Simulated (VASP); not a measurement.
# Cr (Im-3m) in VASP: further runs

The runs below take Cr through relaxation of cell and atoms, single point, with PBEsol.

Program: VASP 6.6.1. These are calculated values, not measurements. Logs are shortened: lines on timing, memory, paths and dates and some standing lists are left out, and cuts for length are marked.

## Step 1: The cell of the first run

The structure is cubic, space group Im-3m (No. 229). Conventional cell: a = 2.815 Å, b = 2.815 Å, c = 2.815 Å, α = 90.00°, β = 90.00°, γ = 90.00°. Within 3.2 Å of Cr (site symmetry m-3m) lie 14 Cr at 2.44 to 2.82 Å.

## Step 2: Relaxation of cell and atoms, PBEsol

INCAR

```
SYSTEM = Cr
ALGO = Normal
EDIFF = 1E-7
EDIFFG = -0.005
ENCUT = 600
GGA = PS
IBRION = 2
ISIF = 3
ISMEAR = 0
LASPH = .True.
LCHARG = .False.
LREAL = .False.
LWAVE = .False.
NELM = 80
NSW = 100
PREC = Accurate
SIGMA = 0.1
```

KPOINTS

```
k-points
0
Gamma
  20 20 20
  0 0 0
```

POSCAR

```
Cr
1.0
   -1.4076736680      1.4076736680      1.4076736680
    1.4076736680     -1.4076736680      1.4076736680
    1.4076736680      1.4076736680     -1.4076736680
Cr
1
Direct
    0.0000000000      0.0000000000      0.0000000000
```

Potentials or basis: VASP PAW PBE potentials, release 64 (Cr_pv).

The run is started by

```bash
cat potpaw_PBE.64/Cr_pv/POTCAR > POTCAR
mpirun -np 1 vasp_std > vasp.out
```

OUTCAR:

```text
SYSTEM = Cr
   EDIFF = 1E-7
   EDIFFG = -0.005
   ENCUT = 600
   GGA = PS
   IBRION = 2
   ISIF = 3
   ISMEAR = 0
   LASPH = .True.
   LREAL = .False.
   NELM = 80
   NSW = 100
   PREC = Accurate

 ion  position               nearest neighbor table
   1  0.000  0.000  0.000-

  LATTYP: Found a body centered cubic cell.
 ALAT       =     2.8153473360

  Lattice vectors:

 A1 = (  -1.4076736680,   1.4076736680,   1.4076736680)
 A2 = (   1.4076736680,  -1.4076736680,   1.4076736680)
 A3 = (   1.4076736680,   1.4076736680,  -1.4076736680)

Analysis of symmetry for initial positions (statically):
=====================================================================
 Subroutine PRICEL returns:
 Original cell was already a primitive cell.

 Routine SETGRP: Setting up the symmetry group for a
 body centered cubic supercell.

 Subroutine GETGRP returns: Found 48 space group operations
 (whereof 48 operations were pure point group operations)
 out of a pool of 48 trial point group operations.

The static configuration has the point symmetry O_h .

Analysis of symmetry for dynamics (positions and initial velocities):
=====================================================================
 Subroutine PRICEL returns:
 Original cell was already a primitive cell.

 Routine SETGRP: Setting up the symmetry group for a
 body centered cubic supercell.

 Subroutine GETGRP returns: Found 48 space group operations
 (whereof 48 operations were pure point group operations)
 out of a pool of 48 trial point group operations.

The dynamic configuration has the point symmetry O_h .

 Subroutine INISYM returns: Found 48 space group operations
 (whereof 48 operations are pure point group operations),
 and found     1 'primitive' translations

----------------------------------------------------------------------------------------

                                     Primitive cell

  volume of cell :      11.1575

  direct lattice vectors                    reciprocal lattice vectors
    -1.407673668  1.407673668  1.407673668     0.000000000  0.355195960  0.355195960
     1.407673668 -1.407673668  1.407673668     0.355195960  0.000000000  0.355195960
     1.407673668  1.407673668 -1.407673668     0.355195960  0.355195960  0.000000000

  length of vectors
     2.438162313  2.438162313  2.438162313     0.502322944  0.502322944  0.502322944

  position of ions in fractional coordinates (direct lattice)
     0.000000000  0.000000000  0.000000000

  ion indices of the primitive-cell ions
   primitive index   ion index
                 1           1

----------------------------------------------------------------------------------------

 KPOINTS: k-points

Automatic generation of k-mesh.
 Grid dimensions read from file:
 generate k-points for:   20   20   20

 Generating k-lattice:

  Cartesian coordinates                     Fractional coordinates (reciprocal lattice)
     0.000000000  0.017759798  0.017759798     0.050000000  0.000000000  0.000000000
     0.017759798  0.000000000  0.017759798     0.000000000  0.050000000  0.000000000
     0.017759798  0.017759798  0.000000000     0.000000000  0.000000000  0.050000000

  Length of vectors
     0.025116147  0.025116147  0.025116147

  Shift w.r.t. Gamma in fractional coordinates (k-lattice)
     0.000000000  0.000000000  0.000000000

 Subroutine IBZKPT returns following result:
 ===========================================

 Found    256 irreducible k-points:

 Following reciprocal coordinates:
            Coordinates               Weight
  0.000000  0.000000  0.000000      1.000000
  0.050000  0.000000  0.000000     12.000000
  0.100000  0.000000  0.000000     12.000000
  0.150000  0.000000  0.000000     12.000000
  0.200000  0.000000  0.000000     12.000000
  0.250000  0.000000  0.000000     12.000000
[... 16 lines left out ...]
  0.200000  0.100000  0.000000     48.000000
  0.250000  0.100000  0.000000     48.000000
 [... further k-points ...]
   k-points           NKPTS =    256   k-points in BZ     NKDIM =    256   number of bands    NBANDS=     10
   number of dos      NEDOS =    301   number of ions     NIONS =      1
   total plane-waves  NPLWV =   8000
   dimension x,y,z NGX =    20 NGY =   20 NGZ =   20
   dimension x,y,z NGXF=    40 NGYF=   40 NGZF=   40
   ions per type =               1
   NGX,Y,Z   is equivalent  to a cutoff of  13.64, 13.64, 13.64 a.u.
   NGXF,Y,Z  is equivalent  to a cutoff of  27.27, 27.27, 27.27 a.u.
 SYSTEM =  Cr
   PREC   = accura    normal or accurate (medium, high low for compatibility)
   ISTART =      0    job   : 0-new  1-cont  2-samecut
   ICHARG =      2    charge: 1-file 2-atom 10-const
   ISPIN  =      1    spin polarized calculation?
   LNONCOLLINEAR =      F non collinear calculations
   LSORBIT =      F    spin-orbit coupling
   LASPH  =      T    aspherical Exc in radial PAW
   ENCUT  =  600.0 eV  44.10 Ry    6.64 a.u.   4.87  4.87  4.87*2*pi/ulx,y,z
   NELM   =     80;   NELMIN=  2; NELMDL= -5     # of ELM steps
   EDIFF  = 0.1E-06   stopping-criterion for ELM
   LREAL  =      F    real-space projection
   EDIFFG = -.5E-02   stopping-criterion for IOM
   NSW    =    100    number of steps for IOM
   IBRION =      2    ionic relax: 0-MD 1-quasi-New 2-CG
   NFREE  =      1    steps in history (QN), initial steepest desc. (CG)
   ISIF   =      3    stress and relaxation
   ISYM   =      2    0-nonsym 1-usesym 2-fastsym
   POTIM  = 0.5000    time-step for ionic-motion
   TEBEG  =    0.0;   TEEND  =   0.0 temperature during run
   PSTRESS=    0.0 pullay stress
   NELECT =      12.0000    total number of electrons
   NUPDOWN=      -1.0000    fix difference up-down
   EMIN   =  10.00;   EMAX   =-10.00  energy-range for DOS
   EFERMI =   0.00;   METHOD = LEGACY
   ISMEAR =     0;   SIGMA  =   0.10  broadening in eV -4-tet -1-fermi 0-gaus
   EFERMI_NEDOS =   21; number of points for ismear=-14 and -15
   IALGO  =     38    algorithm
   IMIX   =      4    mixing-type and parameters
     AMIX     =   0.40;   BMIX     =  1.00
     AMIX_MAG =   1.60;   BMIX_MAG =  1.00
  volume/ion in A,a.u.               =      11.16        75.29
  Fermi-wavevector in a.u.,A,eV,Ry     =   1.677310  3.169656 38.278194  2.813368
  Thomas-Fermi vector in A             =   2.761598
   LORBIT       =      0    0 simple, 1 ext, 2 COOP (PROOUT), +10 PAW based schemes
   GGA     = PS    functional components
   LHFCALC =     F    Hartree Fock is set to
   AEXX    =    0.0000 exact exchange contribution
   IVDW    =     0    specifies the selected vdW correction
   LEPSILON=     F    determine dielectric tensor
   LRPA    =     F    only Hartree local field effects (RPA)
 conjugate gradient relaxation of ions
 non-spin polarized calculation
 Gauss-broadening in eV      SIGMA  =   0.10
  energy-cutoff  :      600.00
  volume of cell :       11.16
 maximum number of plane-waves:       386
   NGX =  9   NGY =  9   NGZ =  9

--------------------------------------- Ionic step        1  -------------------------------------------

 number of electron      12.0000007 magnetization

 Free energy of the ion-electron system (eV)
  ---------------------------------------------------
  ext. energy  EPLUGINS =         0.00000000
  ---------------------------------------------------
  free energy    TOTEN  =       -10.24539131 eV

  energy without entropy =      -10.24213073  energy(sigma->0) =      -10.24376102

------------------------ aborting loop because EDIFF is reached ----------------------------------------

  FORCE on cell =-STRESS in cart. coord.  units (eV):
  Direction    XX          YY          ZZ          XY          YZ          ZX
  --------------------------------------------------------------------------------------
  -------------------------------------------------------------------------------------
  Total       -0.0677494     -0.0677494     -0.0677494      0.0000000      0.0000000      0.0000000
  in kB       -9.7285889     -9.7285889     -9.7285889      0.0000000      0.0000000      0.0000000
  external PRESSURE =      -9.7285889 kB  Pullay stress =       0.0000000 kB
[... 55 lines left out ...]
  energy  without entropy=      -10.2418917185  energy(sigma->0) =      -10.24350129

--------------------------------------- Ionic step        3  -------------------------------------------

 number of electron      12.0000008 magnetization

 Free energy of the ion-electron system (eV)
  ---------------------------------------------------
  ext. energy  EPLUGINS =         0.00000000
  ---------------------------------------------------
  free energy    TOTEN  =       -10.24550976 eV

  energy without entropy =      -10.24226461  energy(sigma->0) =      -10.24388719

 E-fermi :  11.3937     XC(G=0): -14.0592

 val. band max:       11.3896744154   @ k =   0.1000   0.0500   0.0500
 cond. band min:      11.4122931625   @ k =   0.4500   0.1000   0.0000
 fundamental gap:      0.0226187471
 Fermi energy:        11.3937372307

 k-point     1 :       0.0000    0.0000    0.0000
  band No.  band energies     occupation
      1     -31.1509      2.00000
      2     -31.1509      2.00000
      3     -31.1509      2.00000
      4       3.3568      2.00000
      5      10.4164      2.00000
      6      10.4164      2.00000
      7      10.4164      2.00000
      8      12.5463      0.00000
      9      12.5463      0.00000
     10      18.4864      0.00000
[... 287 lines left out ...]
 k-point    24 :       0.2500    0.1000    0.0000
  band No.  band energies     occupation
      1     -31.8575      2.00000
      2     -31.3773      2.00000
      3     -31.1911      2.00000
      4       6.5966      2.00000
      5       9.3031      2.00000
      6       9.8718      2.00000
      7      12.1618      0.00000
      8      12.8531      0.00000
      9      13.2434      0.00000
     10      18.4859      0.00000

 [... further k-points ...]
[... 5 lines left out ...]
  --------------------------------------------------------------------------------------
  -------------------------------------------------------------------------------------
  Total        0.0003471      0.0003471      0.0003471     -0.0000000      0.0000000     -0.0000000
  in kB        0.0500143      0.0500143      0.0500143     -0.0000000      0.0000000     -0.0000000
  external PRESSURE =       0.0500143 kB  Pullay stress =       0.0000000 kB
[... 16 lines left out ...]
  FREE ENERGIE OF THE ION-ELECTRON SYSTEM (eV)
  ---------------------------------------------------
  free  energy   TOTEN  =       -10.2455097600 eV

  energy  without entropy=      -10.2422646134  energy(sigma->0) =      -10.24388719

 reached required accuracy - stopping structural energy minimisation
```

Wall time 39 s (1 thread of Intel Xeon 6975P-C, shared host); peak memory 0.16 GiB.

Results:

- Free energy: -10.2455 eV
- Relaxed volume: 11.12 Å³/atom
- Relaxed cell: a = 2.435 Å, b = 2.435 Å, c = 2.435 Å, α = 109.47°, β = 109.47°, γ = 109.47°
- Space group after relaxing (to 0.05 Å): Im-3m (No. 229)
- Energy gained by relaxing: 0.1 meV/atom
- Ionic steps: 3
- Pressure after relaxing: 0.0 GPa
- Band gap on the k mesh: zero (band 6 reaches 13.98 eV, above the bottom of band 7 at 10.42 eV)

The path:
```csv
step,energy change (eV),largest force (eV/Å),pressure (GPa),volume (Å³)
1,0.0000,0.0000,-0.97,11.16
2,0.0003,0.0000,1.83,11.05
3,-0.0001,0.0000,0.01,11.12
```

Final structure:
```yaml
crystal:
  lattice:
    - [-1.40605, 1.40605, 1.40605]
    - [1.40605, -1.40605, 1.40605]
    - [1.40605, 1.40605, -1.40605]
  atoms:
    - { symbol: Cr, position: [0.00000, 0.00000, 0.00000] }
```

Caveat: the PAW data sets were made with another functional, which shifts forces and pressure a little; the run has no spin polarisation. Spin polarisation is off, so any magnetic state and its effect on volume and gap are missing.

## Step 3: Single point, PBEsol

INCAR

```
  ALGO = Normal
  EDIFF = 1E-6
  ENCUT = 500
  GGA = PS
  GGA_COMPAT = F
  ISIF = 2
  ISMEAR = 0
  LASPH = T
  LCHARG = F
  LREAL = F
  LWAVE = F
  NBANDS = 12
  NELM = 120
  PREC = Accurate
  SIGMA = 0.1
```

KPOINTS

```
k-points
0
Gamma
  10 10 10
```

POSCAR

```
Cr
1.0
   -1.4076736639      1.4076736639      1.4076736639
    1.4076736639     -1.4076736639      1.4076736639
    1.4076736639      1.4076736639     -1.4076736639
Cr
1
Direct
    0.0000000000      0.0000000000      0.0000000000
```

Potentials or basis: VASP PAW PBE potentials, release 64 (Cr_pv).

The run is started by

```bash
cat potpaw_PBE.64/Cr_pv/POTCAR > POTCAR
mpirun -np 1 vasp_std > vasp.out
```

OUTCAR:

```text
EDIFF = 1E-6
   ENCUT = 500
   GGA = PS
   ISIF = 2
   ISMEAR = 0
   LASPH = T
   LREAL = F
   NELM = 120
   PREC = Accurate

 ion  position               nearest neighbor table
   1  0.000  0.000  0.000-

  LATTYP: Found a body centered cubic cell.
 ALAT       =     2.8153473278

  Lattice vectors:

 A1 = (  -1.4076736639,   1.4076736639,   1.4076736639)
 A2 = (   1.4076736639,  -1.4076736639,   1.4076736639)
 A3 = (   1.4076736639,   1.4076736639,  -1.4076736639)

Analysis of symmetry for initial positions (statically):
=====================================================================
 Subroutine PRICEL returns:
 Original cell was already a primitive cell.

 Routine SETGRP: Setting up the symmetry group for a
 body centered cubic supercell.

 Subroutine GETGRP returns: Found 48 space group operations
 (whereof 48 operations were pure point group operations)
 out of a pool of 48 trial point group operations.

The static configuration has the point symmetry O_h .

Analysis of symmetry for dynamics (positions and initial velocities):
=====================================================================
 Subroutine PRICEL returns:
[... 168 lines left out ...]
      4       3.3179      2.00000
      5      10.3541      2.00000
      6      10.3541      2.00000
      7      10.3541      2.00000
      8      12.4749      0.00000
      9      12.4749      0.00000
     10      18.4040      0.00000
     11      33.8851      0.00000
     12      33.8851      0.00000
[... 331 lines left out ...]
 k-point    24 :      -0.3000    0.3000    0.1000
  band No.  band energies     occupation
      1     -31.9008      2.00000
      2     -31.4757      2.00000
      3     -31.3076      2.00000
      4       6.6016      2.00000
      5       9.5653      2.00000
      6       9.8699      2.00000
      7      11.7421      0.00000
      8      12.6450      0.00000
      9      13.1739      0.00000
     10      18.4036      0.00000
     11      26.9866      0.00000
     12      30.6550      0.00000

 [... further k-points ...]

------------------------ aborting loop because EDIFF is reached ----------------------------------------

  FORCE on cell =-STRESS in cart. coord.  units (eV):
  Direction    XX          YY          ZZ          XY          YZ          ZX
  --------------------------------------------------------------------------------------
  -------------------------------------------------------------------------------------
  Total       -0.0350024     -0.0350024     -0.0350024     -0.0000000      0.0000000      0.0000000
  in kB       -5.0262247     -5.0262247     -5.0262247     -0.0000000      0.0000000      0.0000000
  external PRESSURE =      -5.0262247 kB  Pullay stress =       0.0000000 kB

 VOLUME and BASIS-vectors are now :
 -----------------------------------------------------------------------------
  energy-cutoff  :      500.00
  volume of cell :       11.16
      direct lattice vectors                 reciprocal lattice vectors
    -1.407673664  1.407673664  1.407673664     0.000000000  0.355195961  0.355195961
     1.407673664 -1.407673664  1.407673664     0.355195961  0.000000000  0.355195961
     1.407673664  1.407673664 -1.407673664     0.355195961  0.355195961  0.000000000

 POSITION                                       TOTAL-FORCE (eV/Angst)
 -----------------------------------------------------------------------------------
      0.00000      0.00000      0.00000        -0.000000      0.000000      0.000000
 -----------------------------------------------------------------------------------
    total drift:                               -0.000000      0.000000      0.000000

  FREE ENERGIE OF THE ION-ELECTRON SYSTEM (eV)
  ---------------------------------------------------
  free  energy   TOTEN  =       -10.2349610488 eV

  energy  without entropy=      -10.2304553781  energy(sigma->0) =      -10.23270821
```

OSZICAR:

```text
N       E                     dE             d eps       ncg     rms          rms(c)
DAV:   1     0.762659591837E+02    0.76266E+02   -0.71208E+03  1148   0.119E+03
DAV:   2    -0.109415308241E+02   -0.87207E+02   -0.84231E+02  1152   0.292E+02
DAV:   3    -0.120740028219E+02   -0.11325E+01   -0.11272E+01  1256   0.399E+01
DAV:   4    -0.120798625569E+02   -0.58597E-02   -0.58596E-02  1224   0.285E+00
DAV:   5    -0.120799281080E+02   -0.65551E-04   -0.65551E-04  1220   0.278E-01    0.144E+01
DAV:   6    -0.102715635470E+02    0.18084E+01   -0.46237E+00  1168   0.365E+01    0.201E+00
DAV:   7    -0.102481827940E+02    0.23381E-01   -0.46818E-02  1164   0.266E+00    0.108E+00
DAV:   8    -0.102349512624E+02    0.13232E-01   -0.32522E-03  1204   0.905E-01    0.124E-01
DAV:   9    -0.102349745618E+02   -0.23299E-04   -0.36356E-04  1140   0.308E-01    0.344E-02
DAV:  10    -0.102349648777E+02    0.96842E-05   -0.22953E-05  1220   0.861E-02    0.101E-02
DAV:  11    -0.102349610014E+02    0.38762E-05   -0.75984E-07   820   0.125E-02    0.986E-04
DAV:  12    -0.102349610488E+02   -0.47338E-07   -0.53856E-08   572   0.288E-03
   1 F= -.10234961E+02 E0= -.10232708E+02  d E =-.450567E-02
```

It took 5.7 s on 1 thread of Intel Xeon 6975P-C, shared host; peak memory 0.12 GiB.

What came out:

| Quantity | Value |
| --- | --- |
| Free energy | -10.2350 eV |
| Pressure | -0.5 GPa |
| Band gap on the k mesh | zero (band 6 reaches 13.90 eV, above the bottom of band 7 at 10.35 eV) |

Levels at points of the mesh, in eV from the Fermi level:
```
           k point  band 3  band 4  band 5  band 6  band 7  band 8  band 9  band 10
(0.00, 0.00, 0.00)  -42.59   -8.05   -1.01   -1.01   -1.01    1.11    1.11     7.04
(0.50, 0.00, 0.00)  -42.60   -4.68   -2.64    1.13    1.16    1.47    2.95     7.04
(0.50, 0.50, 0.50)  -43.30   -4.61   -4.61    2.53    2.53    2.53    7.04    10.85
```

Caveat: the PAW data sets were made with another functional, which shifts forces and pressure a little; the run has no spin polarisation. Spin polarisation is off, so any magnetic state and its effect on volume and gap are missing.

(Continued in part 2 of 2.)
